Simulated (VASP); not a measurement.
# Ba2Tl5V3O12 (P1) in VASP: further runs

Ba2Tl5V3O12 is run at these levels: PBE; tasks: single point.

Everything below comes from runs of VASP 6.6.1. Logs are shortened: lines on timing, memory, paths and dates and some standing lists are left out, and cuts for length are marked.

## 1. The cell of the first run

The typed cell holds 22 atoms: a = 6.661 Å, b = 8.832 Å, c = 9.869 Å, α = 71.17°, β = 74.01°, γ = 70.62°.

## 2. Single point, PBE

File INCAR:

```
ALGO     = Normal         # electronic algorithm
EDIFF    = 1E-6           # SCF threshold, eV
ENCUT    = 600            # plane-wave cutoff, eV
GGA      = PE             # functional
GGA_COMPAT= F            
ISIF     = 2              # what is computed and relaxed
ISMEAR   = 0              # smearing method
LASPH    = T              # aspherical terms in the spheres
LCHARG   = F              # write CHGCAR
LREAL    = F              # projectors in reciprocal space
LWAVE    = F              # write WAVECAR
NBANDS   = 115            # bands
NELM     = 120            # most SCF steps
PREC     = Accurate       # precision mode
SIGMA    = 0.1            # smearing width, eV
```

File KPOINTS:

```
k-points
0
Gamma
  2 2 2
```

File POSCAR:

```
Ba2Tl5V3O12
1.0
    6.6611385016      0.0514924605      0.0148583644
    2.8669490385      8.3540753872     -0.0077134479
    2.6799612865      2.4567498081      9.1752506016
Ba V Tl O
2 3 5 12
Direct
    0.8034832020      0.0461298167      0.0235749107
    0.2123873865      0.9512470355      0.3399949044
    0.7459164412      0.7079433101      0.3358745376
    0.2595045987      0.2655098567      0.0316587029
    0.0406588307      0.0773858029      0.6615025114
    0.2567489842      0.3986764557      0.3498565999
    0.5901728221      0.3492980496      0.6053904898
    0.5725962118      0.8816283482      0.6692625347
    0.7455078384      0.4958282271      0.1165707637
    0.1176344864      0.6423728312      0.7422206580
    0.2838772920      0.0977328139      0.5420570402
    0.8547754288      0.4955377752      0.3436535527
    0.4025530480      0.2044363024      0.1723505743
    0.8845296162      0.0542549296      0.5596864643
    0.1398133568      0.4792307351      0.9881463457
    0.5473530444      0.7363708027      0.4877160022
    0.9053416178      0.2431983241      0.7336908780
    0.6152030377      0.8002680872      0.1887400851
    0.0557148091      0.1641154652      0.1013994208
    0.0823346072      0.9041464981      0.8073883102
    0.4414310875      0.1999451951      0.8911841043
    0.9424622535      0.8047433372      0.3080806095
```

Potentials or basis: VASP PAW PBE potentials, release 64 (Ba_sv, V_sv, Tl_d, O).

On the command line:

```bash
> cat potpaw_PBE.64/Ba_sv/POTCAR potpaw_PBE.64/V_sv/POTCAR potpaw_PBE.64/Tl_d/POTCAR potpaw_PBE.64/O/POTCAR > POTCAR
> mpirun -np 1 vasp_std > vasp.out
```

OUTCAR:

```text
EDIFF = 1E-6
   ENCUT = 600
   GGA = PE
   ISIF = 2
   ISMEAR = 0
   LASPH = T
   LREAL = F
   NELM = 120
   PREC = Accurate

 ion  position               nearest neighbor table
   1  0.803  0.046  0.024-  19 2.62  18 2.71  20 2.75  21 2.79  13 2.82  17 2.86  22 3.09   5 3.45
                             4 3.49   3 3.57   9 4.23   2 4.40   2 4.44
   2  0.212  0.951  0.340-  22 2.67  19 2.71  14 2.76  13 2.77  16 2.81  18 2.81  11 2.91   4 3.42
                             5 3.47   3 3.49  10 4.05   6 4.09   8 4.33   1 4.40   1 4.44
   3  0.746  0.708  0.336-  22 1.71  16 1.73  18 1.73  12 1.76   9 3.29   2 3.49   1 3.57
   4  0.260  0.266  0.032-  21 1.69  19 1.74  13 1.74  15 1.75   9 3.39   2 3.42   1 3.49
   5  0.041  0.077  0.662-  17 1.71  14 1.73  20 1.73  11 1.75   7 3.22   8 3.40   1 3.45   2 3.47

   6  0.257  0.399  0.350-  12 2.54  13 2.62  11 2.70   9 3.62   7 3.64   2 4.09
   7  0.590  0.349  0.605-  17 2.51  21 2.76  14 2.78  12 2.88   5 3.22  10 3.60   6 3.64   8 4.01

   8  0.573  0.882  0.669-  11 2.50  16 2.58  14 2.76   5 3.40  10 3.68   7 4.01  10 4.03   2 4.33

   9  0.746  0.496  0.117-  12 2.54  15 2.56  18 2.80  19 3.00   3 3.29   4 3.39   6 3.62  10 3.93
                             1 4.23
  10  0.118  0.642  0.742-  15 2.41  20 2.52   7 3.60   8 3.68   9 3.93   8 4.03   2 4.05
  11  0.284  0.098  0.542-   5 1.75   8 2.50   6 2.70   2 2.91
  12  0.855  0.496  0.344-   3 1.76   6 2.54   9 2.54   7 2.88
  13  0.403  0.204  0.172-   4 1.74   6 2.62   2 2.77   1 2.82
  14  0.885  0.054  0.560-   5 1.73   8 2.76   2 2.76   7 2.78
  15  0.140  0.479  0.988-   4 1.75  10 2.41   9 2.56
  16  0.547  0.736  0.488-   3 1.73   8 2.58   2 2.81
  17  0.905  0.243  0.734-   5 1.71   7 2.51   1 2.86
  18  0.615  0.800  0.189-   3 1.73   1 2.71   9 2.80   2 2.81
  19  0.056  0.164  0.101-   4 1.74   1 2.62   2 2.71   9 3.00
  20  0.082  0.904  0.807-   5 1.73  10 2.52   1 2.75
  21  0.441  0.200  0.891-   4 1.69   7 2.76   1 2.79
  22  0.942  0.805  0.308-   3 1.71   2 2.67   1 3.09

  LATTYP: Found a triclinic cell.
 ALAT       =    12.7058283502
 B/A-ratio  =     1.4752395195
 C/A-ratio  =     1.6985572723
 COS(alpha) =     0.0059240141
 COS(beta)  =     0.4844329403
 COS(gamma) =     0.8720568712

  Lattice vectors:

 A1 = (   9.5280875401,   8.4055678477,   0.0071449165)
 A2 = (  12.2080488266,  10.8623176558,   9.1823955181)
 A3 = (  10.8293034687,   3.5435606920, -18.3284979223)

Analysis of symmetry for initial positions (statically):
=====================================================================
 Subroutine PRICEL returns:
 Original cell was already a primitive cell.

 Routine SETGRP: Setting up the symmetry group for a
 triclinic supercell.

 Subroutine GETGRP returns: Found  1 space group operations
 (whereof  1 operations were pure point group operations)
 out of a pool of  2 trial point group operations.

The static configuration has the point symmetry C_1 .

Analysis of symmetry for dynamics (positions and initial velocities):
=====================================================================
 Subroutine PRICEL returns:
 Original cell was already a primitive cell.

 Routine SETGRP: Setting up the symmetry group for a
 triclinic supercell.

 Subroutine GETGRP returns: Found  1 space group operations
 (whereof  1 operations were pure point group operations)
 out of a pool of  2 trial point group operations.

The dynamic configuration has the point symmetry C_1 .

 Subroutine INISYM returns: Found  1 space group operations
 (whereof  1 operations are pure point group operations),
 and found     1 'primitive' translations

----------------------------------------------------------------------------------------

                                     Primitive cell

  volume of cell :     509.1238

  direct lattice vectors                    reciprocal lattice vectors
     6.661138502  0.051492460  0.014858364     0.150591434 -0.051707751 -0.030140452
     2.866949039  8.354075387 -0.007713448    -0.000856281  0.119966486 -0.031871919
     2.679961287  2.456749808  9.175250602    -0.000244587  0.000184589  0.109010864

  length of vectors
     6.661354095  8.832328790  9.869297630     0.162049123  0.124131021  0.109011295

  position of ions in fractional coordinates (direct lattice)
     0.803483202  0.046129817  0.023574911
     0.212387386  0.951247036  0.339994904
     0.745916441  0.707943310  0.335874538
     0.259504599  0.265509857  0.031658703
     0.040658831  0.077385803  0.661502511
     0.256748984  0.398676456  0.349856600
[... 14 lines left out ...]
     0.441431087  0.199945195  0.891184104
     0.942462253  0.804743337  0.308080610

  ion indices of the primitive-cell ions
   primitive index   ion index
                 1           1
                 2           2
                 3           3
                 4           4
                 5           5
                 6           6
[... 14 lines left out ...]
                21          21
                22          22

----------------------------------------------------------------------------------------

 KPOINTS: k-points

Automatic generation of k-mesh.
 Grid dimensions read from file:
 generate k-points for:    2    2    2

 Generating k-lattice:

  Cartesian coordinates                     Fractional coordinates (reciprocal lattice)
     0.075295717 -0.025853876 -0.015070226     0.500000000 -0.000000000  0.000000000
    -0.000428140  0.059983243 -0.015935959    -0.000000000  0.500000000 -0.000000000
    -0.000122294  0.000092294  0.054505432     0.000000000  0.000000000  0.500000000

  Length of vectors
     0.081024562  0.062065510  0.054505647

  Shift w.r.t. Gamma in fractional coordinates (k-lattice)
     0.000000000  0.000000000  0.000000000

 Subroutine IBZKPT returns following result:
 ===========================================

 Found      8 irreducible k-points:

 Following reciprocal coordinates:
            Coordinates               Weight
  0.000000  0.000000  0.000000      1.000000
  0.500000 -0.000000 -0.000000      1.000000
  0.000000  0.500000 -0.000000      1.000000
  0.500000  0.500000 -0.000000      1.000000
 -0.000000 -0.000000  0.500000      1.000000
  0.500000  0.000000  0.500000      1.000000
 -0.000000  0.500000  0.500000      1.000000
  0.500000  0.500000  0.500000      1.000000
   k-points           NKPTS =      8   k-points in BZ     NKDIM =      8   number of bands    NBANDS=    115
   number of dos      NEDOS =    301   number of ions     NIONS =     22
   total plane-waves  NPLWV = 311040
   dimension x,y,z NGX =    54 NGY =   72 NGZ =   80
   dimension x,y,z NGXF=   108 NGYF=  144 NGZF=  160
   ions per type =               2   3   5  12
   NGX,Y,Z   is equivalent  to a cutoff of  13.48, 13.55, 13.48 a.u.
   NGXF,Y,Z  is equivalent  to a cutoff of  26.95, 27.10, 26.95 a.u.
 SYSTEM =  unknown system
   PREC   = accura    normal or accurate (medium, high low for compatibility)
   ISTART =      0    job   : 0-new  1-cont  2-samecut
   ICHARG =      2    charge: 1-file 2-atom 10-const
   ISPIN  =      1    spin polarized calculation?
   LNONCOLLINEAR =      F non collinear calculations
   LSORBIT =      F    spin-orbit coupling
   LASPH  =      T    aspherical Exc in radial PAW
   ENCUT  =  600.0 eV  44.10 Ry    6.64 a.u.  13.30 17.64 19.71*2*pi/ulx,y,z
   NELM   =    120;   NELMIN=  2; NELMDL= -5     # of ELM steps
   EDIFF  = 0.1E-05   stopping-criterion for ELM
   LREAL  =      F    real-space projection
   EDIFFG = 0.1E-04   stopping-criterion for IOM
   NSW    =      0    number of steps for IOM
   IBRION =     -1    ionic relax: 0-MD 1-quasi-New 2-CG
   NFREE  =      0    steps in history (QN), initial steepest desc. (CG)
   ISIF   =      2    stress and relaxation
   ISYM   =      2    0-nonsym 1-usesym 2-fastsym
   POTIM  = 0.5000    time-step for ionic-motion
   TEBEG  =    0.0;   TEEND  =   0.0 temperature during run
   PSTRESS=    0.0 pullay stress
   NELECT =     196.0000    total number of electrons
   NUPDOWN=      -1.0000    fix difference up-down
   EMIN   =  10.00;   EMAX   =-10.00  energy-range for DOS
   EFERMI =   0.00;   METHOD = LEGACY
   ISMEAR =     0;   SIGMA  =   0.10  broadening in eV -4-tet -1-fermi 0-gaus
   EFERMI_NEDOS =   21; number of points for ismear=-14 and -15
   IALGO  =     38    algorithm
   IMIX   =      4    mixing-type and parameters
     AMIX     =   0.40;   BMIX     =  1.00
     AMIX_MAG =   1.60;   BMIX_MAG =  1.00
  volume/ion in A,a.u.               =      23.14       156.17
  Fermi-wavevector in a.u.,A,eV,Ry     =   1.190929  2.250529 19.297291  1.418311
  Thomas-Fermi vector in A             =   2.327002
   LORBIT       =      0    0 simple, 1 ext, 2 COOP (PROOUT), +10 PAW based schemes
   GGA     = PE    functional components
   LHFCALC =     F    Hartree Fock is set to
   AEXX    =    0.0000 exact exchange contribution
   IVDW    =     0    specifies the selected vdW correction
   LEPSILON=     F    determine dielectric tensor
   LRPA    =     F    only Hartree local field effects (RPA)
 non-spin polarized calculation
 Gauss-broadening in eV      SIGMA  =   0.10
  energy-cutoff  :      600.00
  volume of cell :      509.12
 maximum number of plane-waves:     17013
 NGX is ok and might be reduce to    54

 number of electron     195.9999997 magnetization

 Free energy of the ion-electron system (eV)
  ---------------------------------------------------
  ext. energy  EPLUGINS =         0.00000000
  ---------------------------------------------------
  free energy    TOTEN  =      -146.58133253 eV

  energy without entropy =     -146.58133253  energy(sigma->0) =     -146.58133253

 E-fermi :   1.1492     XC(G=0):  -8.2289

 val. band max:        0.6573107478   @ k =   0.0000   0.0000   0.0000
 cond. band min:       3.5494596708   @ k =   0.5000   0.5000  -0.0000
 fundamental gap:      2.8921489230
 Fermi energy:         1.1492220521

 k-point     1 :       0.0000    0.0000    0.0000
  band No.  band energies     occupation
      1     -62.9693      2.00000
      2     -62.9570      2.00000
      3     -62.9436      2.00000
      4     -36.9551      2.00000
      5     -36.9476      2.00000
      6     -36.9365      2.00000
[... 102 lines left out ...]
    109       5.0288      0.00000
    110       5.2040      0.00000
[... 789 lines left out ...]
    109       5.0341      0.00000
    110       5.2062      0.00000
 [bands above 110 left out]

------------------------ aborting loop because EDIFF is reached ----------------------------------------

  FORCE on cell =-STRESS in cart. coord.  units (eV):
  Direction    XX          YY          ZZ          XY          YZ          ZX
  --------------------------------------------------------------------------------------
  -------------------------------------------------------------------------------------
  Total        1.4862654      1.3004187      1.5104841     -0.0204794      0.0114560     -0.0281625
  in kB        4.6771740      4.0923274      4.7533887     -0.0644472      0.0360511     -0.0886253
  external PRESSURE =       4.5076300 kB  Pullay stress =       0.0000000 kB

 VOLUME and BASIS-vectors are now :
 -----------------------------------------------------------------------------
  energy-cutoff  :      600.00
  volume of cell :      509.12
      direct lattice vectors                 reciprocal lattice vectors
     6.661138502  0.051492460  0.014858364     0.150591434 -0.051707751 -0.030140452
     2.866949039  8.354075387 -0.007713448    -0.000856281  0.119966486 -0.031871919
     2.679961287  2.456749808  9.175250602    -0.000244587  0.000184589  0.109010864

 POSITION                                       TOTAL-FORCE (eV/Angst)
 -----------------------------------------------------------------------------------
      5.54754      0.48466      0.22789         0.018527     -0.013034     -0.007408
      5.05309      8.79301      3.11536         0.001841     -0.015489      0.043258
      7.89842      6.77778      3.08736         0.002853     -0.032682      0.031854
      2.57464      2.30923      0.29228        -0.040909      0.045464      0.009856
      2.26550      2.27373      6.06946         0.033723     -0.012550     -0.002002
      3.79083      4.20330      3.21076         0.008379     -0.000157      0.003464
[... 14 lines left out ...]
      5.90201      3.88250      8.18185         0.031923     -0.076723     -0.165589
      9.41067      7.52829      2.83451         0.073552      0.022485     -0.018322
 -----------------------------------------------------------------------------------
    total drift:                               -0.000863      0.001485     -0.000056

  FREE ENERGIE OF THE ION-ELECTRON SYSTEM (eV)
  ---------------------------------------------------
  free  energy   TOTEN  =      -146.5813325281 eV

  energy  without entropy=     -146.5813325281  energy(sigma->0) =     -146.58133253
```

It took 21 min on 1 thread of Intel Xeon Platinum 8375C at 2.90GHz (Ice Lake), shared host; peak memory 0.94 GiB.

Results:

| Item | Value |
| --- | --- |
| Free energy | -146.5813 eV |
| Pressure | 0.5 GPa |
| Largest force | 0.185 eV/Å |
| Band gap on the k mesh | 2.89 eV (least direct gap 3.01 eV) |

Forces in eV/Å, atoms in the order of the input:
```
Ba   0.019 -0.013 -0.007
Ba   0.002 -0.015  0.043
V    0.003 -0.033  0.032
V   -0.041  0.045  0.010
V    0.034 -0.013 -0.002
Tl   0.008  0.000  0.003
Tl  -0.007  0.001 -0.002
Tl   0.005  0.004  0.007
Tl  -0.004 -0.001 -0.003
Tl   0.004  0.003  0.001
O    0.116  0.008 -0.071
O    0.011 -0.127  0.011
O    0.094  0.052  0.103
O   -0.152 -0.013 -0.044
O   -0.024  0.127 -0.031
O   -0.029  0.016  0.127
O   -0.020  0.169  0.025
O   -0.093 -0.048 -0.098
O   -0.063  0.024  0.019
O    0.031 -0.133  0.062
O    0.032 -0.077 -0.166
O    0.074  0.022 -0.018
```

Levels at points of the mesh, in eV from the valence-band top:
```tsv
k point	band 96	band 97	band 98	band 99	band 100	band 101
(0.00, 0.00, 0.00)	-0.58	-0.33	0.00	3.13	3.39	3.44
(0.50, 0.00, 0.00)	-0.50	-0.36	-0.21	2.93	3.35	3.48
(0.00, 0.50, 0.00)	-0.59	-0.31	-0.02	2.99	3.33	3.44
(0.50, 0.50, 0.00)	-0.43	-0.41	-0.15	2.89	3.25	3.32
(0.00, 0.00, 0.50)	-0.42	-0.39	-0.17	3.11	3.34	3.46
(0.50, 0.00, 0.50)	-0.48	-0.40	-0.18	2.98	3.36	3.45
(0.00, 0.50, 0.50)	-0.55	-0.33	-0.14	2.93	3.40	3.43
(0.50, 0.50, 0.50)	-0.48	-0.43	-0.09	3.21	3.27	3.32
```

Caveat: the k points lie up to 0.51 Å⁻¹ apart; spin-orbit coupling is left out, which moves the levels of the heavy elements. A k mesh can miss the band edges.

[end of part 1 of 2]
